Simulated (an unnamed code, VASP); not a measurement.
# MoS2 in VASP and in the unnamed code

The input INCAR:

```
ALGO = Normal ; EDIFF = 1E-6
ENCUT = 520 ; GGA = PE
ISIF = 2 ; ISMEAR = 0
LASPH = T ; LCHARG = F
LREAL = F ; LWAVE = F
NBANDS = 20 ; NELM = 100
PREC = Accurate ; SIGMA = 0.05
```

File KPOINTS:

```
k-points
0
Gamma
  12 12 6
```

Contents of POSCAR:

```
MoS2
1.0
    3.1934112330      0.0000000000      0.0000000000
   -1.5967056165      2.7655752525      0.0000000000
    0.0000000000      0.0000000000      6.7716536175
Mo S
1 2
Direct
    0.0000000000      0.0000000000      0.0000000000
    0.3333333333      0.6666666667      0.2338421089
    0.6666666667      0.3333333333      0.7661578911
```

Input for the unnamed code:

```yaml
crystal:
  lattice:
    - [3.193411233, 0.0, 0.0]
    - [-1.5967056165, 2.7655752525, 0.0]
    - [0.0, 0.0, 6.7716536175]
  atoms:
    - { symbol: Mo, position: [0.0, 0.0, 0.0] }
    - { symbol: S, position: [0.3333333333, 0.6666666667, 0.2338421089] }
    - { symbol: S, position: [0.6666666667, 0.3333333333, 0.7661578911] }
basis:
  ecutwfc: 420
  ecutrho_ratio: 4
kpoints:
  mp_grid: { grid: [12, 12, 6] }
hamiltonian:
  xc: pbe
scf:
  occupations: { method: gaussian, width: 0.05 }
output:
  forces: true
  stress: true
  eigenvalues: true
```

Alike in both runs: task single point; functional PBE; k mesh 12 × 12 × 6; occupations gaussian, width 0.05 eV; no spin polarisation.

|  | VASP | unnamed code |
| --- | --- | --- |
| version | VASP 6.6.1 | unnamed code |
| potentials or method | VASP PAW PBE potentials, release 64 (Mo_sv, S) | scalar-relativistic, plane waves, PAW |
| plane-wave cutoff (eV) | 520 | 420 |
| valence electrons in the cell | 26 | 26 |

|  | VASP | unnamed code | unnamed code less VASP |
| --- | --- | --- | --- |
| gap on the k mesh at the Fermi level (eV) | none | none | - |
| pressure (GPa) | -0.1 | 0.0 | +0.10 |
| rms of the force components (eV/Å) | 0.003 | 0.001 | -0.0025 |

Atom by atom the forces differ by 0.004 eV/Å (rms over components). A gap of «none» marks a metal or a gap that the smearing closes.

Cost of the runs:

|  | VASP | unnamed code |
| --- | --- | --- |
| wall time | not given | 2.5 s |
| run on | 1 core | 2 threads |
| processor | AMD EPYC 7R43 (Zen 3) | Arm Neoverse V1 |
| launch command | `mpirun -np 1 vasp_std > vasp.out` | `dft run input.yaml --threads 2 --pin off --max-ram 2662MiB --backend cpu --events-out ev --progress --plain --runs-dir out` |

Each run was timed once on a shared host, so it is rough. A time includes anything else that the run computed. The unnamed code was a development build.
